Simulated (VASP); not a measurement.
Si7O16 (a cell with a defect), 23 atoms in the cell. The cell holds a defect, 23 atoms: a = 5.869 Å, b = 5.869 Å, c = 5.315 Å, α = 90.00°, β = 90.00°, γ = 90.00°. 

```yaml
Program: VASP 6.6.1
Task: relaxation of the atoms
Functional: PBE
Potentials_or_basis: VASP PAW PBE potentials, release 64 (Si, O)
Cutoff: 520 eV
k_mesh: 2 × 2 × 2
Occupations: gaussian, width 0.02 eV
Spin: no spin polarisation
Dipole_correction: no
Further_INCAR_settings: LREAL = Auto; ALGO = Normal; EDIFF = 1e-07; IBRION = 2; EDIFFG = -0.03; NSW = 80
```

Potentials or basis: VASP PAW PBE potentials, release 64 (Si, O).

Command:

```bash
$ cat potpaw_PBE.64/Si/POTCAR potpaw_PBE.64/O/POTCAR > POTCAR
$ mpirun -np 1 vasp_std > vasp.out
```

Hardware: 1 thread of AMD EPYC 9R45 96-Core Processor (Zen 5), with other jobs on the host.

Estimate the wall time of this run.

It took 28 min on 1 thread of AMD EPYC 9R45 96-Core Processor (Zen 5) (shared host), peak memory 0.29 GiB. Counts: scf iterations 220, k points 8, ion steps 16.
